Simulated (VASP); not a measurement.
A run of VASP 6.6.1 is set up as follows.

POSCAR

```
Se
1.0
    4.6383870607      0.0000000000      0.0000000000
   -2.3191935304      4.0169610272      0.0000000000
    0.0000000000      0.0000000000      4.9791732517
Se
3
Direct
    0.2104407548      0.0000000000      0.1666666667
    0.0000000000      0.2104407548      0.8333333333
    0.7895592452      0.7895592452      0.5000000000
```

The input INCAR.step1:

```
SYSTEM = Se
PREC     = Accurate       ! precision mode
ENCUT    = 520            ! plane-wave cutoff, eV
ISMEAR   = 0              ! smearing method
SIGMA    = 0.02           ! smearing width, eV
LREAL    = .False.        ! projectors in reciprocal space
LASPH    = .True.         ! aspherical terms in the spheres
NELM     = 100            ! most SCF steps
NBANDS   = 16             ! bands
GGA      = PE             ! functional
ALGO     = Normal         ! electronic algorithm
EDIFF    = 1E-4           ! SCF threshold, eV
LWAVE    = .True.         ! write WAVECAR
LCHARG   = .False.        ! write CHGCAR
```

Contents of INCAR.step2:

```
SYSTEM = Se
PREC     = Accurate       ! precision mode
ENCUT    = 520            ! plane-wave cutoff, eV
EDIFF    = 1E-7           ! SCF threshold, eV
ISMEAR   = 0              ! smearing method
SIGMA    = 0.02           ! smearing width, eV
LREAL    = .False.        ! projectors in reciprocal space
LASPH    = .True.         ! aspherical terms in the spheres
NELM     = 100            ! most SCF steps
ALGO     = Normal         ! electronic algorithm
ISIF     = 2              ! what is computed and relaxed
LWAVE    = .False.        ! write WAVECAR
LCHARG   = .True.         ! write CHGCAR
METAGGA  = R2SCAN         ! meta-GGA
LMIXTAU  = .True.       
LELF     = .True.         ! ELF
LVHAR    = .True.       
NBANDS   = 16             ! bands
ISTART   = 1
```

The input KPOINTS:

```
Automatic mesh
0
Gamma
  6 6 6
  0 0 0
```

Potentials or basis: VASP PAW PBE potentials, release 64 (Se).

Command:

```bash
$ cat potpaw_PBE.64/Se/POTCAR > POTCAR
$ cp INCAR.step1 INCAR
$ mpirun -np 1 vasp_std > vasp.out
$ cp INCAR.step2 INCAR
$ mpirun -np 1 vasp_std > vasp.out
```

Problem. What does it give for the largest force?

Solution. 0.007 eV/Å.

Problem. Estimate the band gap on the k mesh.

Solution. 1.45 eV (least direct gap 1.73 eV).

Forces on the atoms (eV/Å):
```
Se   0.007  0.000  0.000
Se  -0.003  0.006  0.000
Se  -0.003 -0.006  0.000
```

Caveat: the PAW data sets were made with another functional, which shifts forces and pressure a little. A k mesh can miss the band edges.

Timing: the r2SCAN single point behind this (3 atoms in its input) took 3 min of wall time on one MPI rank of Intel Xeon Platinum 8259CL (Skylake/Cascade Lake). The host was shared, so the time is rough.
